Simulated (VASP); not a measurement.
BP, 16 atoms in the cell. The typed cell holds 16 atoms: a = 6.160 Å, b = 6.160 Å, c = 5.015 Å, α = 90.00°, β = 90.00°, γ = 120.00°. 

| Item | Value |
| --- | --- |
| Program | VASP 6.6.1 |
| Task | single point |
| Functional | PBEsol |
| Potentials or basis | VASP PAW PBE potentials, release 64 (B, P) |
| Cutoff | 520 eV |
| k mesh | 3 × 3 × 4 |
| Occupations | fermi-dirac, width 0.02 eV |
| Spin | no spin polarisation |
| Dipole correction | no |
| Further INCAR settings | LREAL = Auto; ALGO = Normal; EDIFF = 1e-06; NBANDS = 46 |

Potentials or basis: VASP PAW PBE potentials, release 64 (B, P).

Run with:

```bash
$ cat potpaw_PBE.64/B/POTCAR potpaw_PBE.64/P/POTCAR > POTCAR
$ mpirun -np 1 vasp_std > vasp.out
```

Hardware: 1 thread of AMD EPYC 7R43 64-Core Processor (Zen 3) (shared host).

Question: How long does it take, and how much memory?

Answer: Wall time 3.1 min on 1 thread of AMD EPYC 7R43 64-Core Processor (Zen 3), on a shared host, peak memory 0.29 GiB. Counts: scf iterations 13, k points 19.
